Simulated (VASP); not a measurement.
Write the native input for VASP 6.6.1 that does the following.

| Quantity | Value |
| --- | --- |
| Task | single point |
| Functional | PBE |
| Potentials or basis | VASP PAW PBE potentials, release 64 (Fe_sv, O_h) |
| Cutoff | 1340 eV |
| k mesh | 11 × 11 × 11 |
| Occupations | gaussian, width 0.012 eV |
| Spin | collinear spin, ferromagnetic start |
| Starting moments | [3.0, 0.0] μB |
| Dipole correction | no |
| Further INCAR settings | ALGO = Normal; EDIFF = 1e-06; NBANDS = 22 |

The structure of FeO lies in POSCAR:

```
FeO
1.0
    0.0000000000      2.1554000000      2.1554000000
    2.1554000000      0.0000000000      2.1554000000
    2.1554000000      2.1554000000      0.0000000000
Fe O
1 1
Direct
    0.0000000000      0.0000000000      0.0000000000
    0.5000000000      0.5000000000      0.5000000000
```

One way to write it, as run:

INCAR

```
PREC     = Accurate       # precision mode
ENCUT    = 1340           # plane-wave cutoff, eV
EDIFF    = 1E-6           # SCF threshold, eV
ISMEAR   = 0              # smearing method
SIGMA    = 0.012          # smearing width, eV
LREAL    = F              # projectors in reciprocal space
LASPH    = T              # aspherical terms in the spheres
NELM     = 200            # most SCF steps
ALGO     = Normal         # electronic algorithm
ISIF     = 2              # what is computed and relaxed
LWAVE    = F              # write WAVECAR
LCHARG   = F              # write CHGCAR
ISPIN    = 2              # spin polarisation
MAGMOM   = 3 0            # initial moments
LORBIT   = 11             # projections on sites
LMAXMIX  = 4              # l up to which the mixer works
GGA      = PE             # functional
NBANDS   = 22             # bands
GGA_COMPAT= F
```

KPOINTS

```
Automatic mesh
0
Gamma
  11 11 11
```

Potentials or basis: VASP PAW PBE potentials, release 64 (Fe_sv, O_h).

Launch:

```bash
$ cat potpaw_PBE.64/Fe_sv/POTCAR potpaw_PBE.64/O_h/POTCAR > POTCAR
$ mpirun -np 1 vasp_std > vasp.out
```

Results of the run:

```
Pressure                                              : -1.0 GPa
Band gap on the k mesh                                : zero (filled and empty bands overlap)
Net moment                                            : 4.00 μB per cell
Site moments                                          : Fe +3.48; O +0.23 μB
Valence electrons inside the program's atomic spheres : Fe 13.62; O 3.35
```

Caveat: a cell with one magnetic atom can't hold antiferromagnetic order, which such compounds often take; semilocal functionals often make such compounds metallic where correlation or magnetic order opens a gap, which also shifts bond lengths.

Wall time 98 s on 1 thread of Intel(R) Xeon(R) Platinum 8559C (Emerald Rapids), on a shared host, peak memory 0.33 GiB.
